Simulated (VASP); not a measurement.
## Hf2N: single point with PBEsol

Hf2N:

```
Hf N
1.0
     5.54832    0.00000    0.00000
     0.00000    5.54832    0.00000
     0.00000    0.00000    3.29237
Hf N
4 2
Direct
  0.29546 0.29546 0.00000
  0.70454 0.70454 0.00000
  0.79546 0.20454 0.50000
  0.20454 0.79546 0.50000
  0.00000 0.00000 0.00000
  0.50000 0.50000 0.50000
```

| Item | Value |
| --- | --- |
| Program | VASP 6.6.1 |
| Task | single point |
| Functional | PBEsol |
| Potentials or basis | VASP PAW PBE potentials, release 64 (Hf_pv, N) |
| Cutoff | 520 eV |
| k mesh | 8 × 8 × 14 |
| Occupations | gaussian, width 0.15 eV |
| Spin | no spin polarisation |
| Dipole correction | no |
| Further INCAR settings | ALGO = Normal; EDIFF = 1e-06; NBANDS = 34 |

```
Pressure               : -19.2 GPa
Largest force          : 0.279 eV/Å
Band gap on the k mesh : zero (bands 25 and 26 overlap by 2.33 eV)
```

Forces on the atoms (eV/Å):
```
Hf   0.197  0.197  0.000
Hf  -0.197 -0.197  0.000
Hf   0.197 -0.197  0.000
Hf  -0.197  0.197  0.000
N    0.000  0.000  0.000
N    0.000  0.000  0.000
```

Stress tensor (GPa, compression positive):
```
-20.85   0.00   0.00
  0.00 -20.85   0.00
  0.00   0.00 -15.93
```

Levels at points of the mesh, in eV from the Fermi level:
| k point | band 23 | band 24 | band 25 | band 26 | band 27 | band 28 |
| --- | --- | --- | --- | --- | --- | --- |
| (0.00, 0.00, 0.00) | -0.38 | 0.64 | 0.93 | 0.93 | 1.22 | 1.32 |
| (0.50, 0.00, 0.00) | -0.96 | -0.96 | 1.18 | 1.18 | 1.59 | 1.59 |
| (0.50, 0.50, 0.00) | -1.41 | -1.41 | 0.99 | 0.99 | 1.27 | 1.27 |
| (0.00, 0.00, 0.50) | -1.16 | -1.16 | -1.14 | -1.14 | 1.86 | 1.86 |
| (0.50, 0.00, 0.50) | -1.10 | -1.10 | -0.85 | -0.85 | 1.56 | 1.56 |
| (0.50, 0.50, 0.50) | -0.75 | -0.75 | -0.62 | -0.62 | 1.08 | 1.08 |

It took 3.4 min on 1 thread of Intel(R) Xeon(R) 6975P-C (Granite Rapids), on a shared host, peak memory 0.44 GiB.

Caveat: the cell stands under tension; the PAW data sets were made with another functional, which shifts forces and pressure a little; spin-orbit coupling is left out, which moves the levels of the heavy elements.
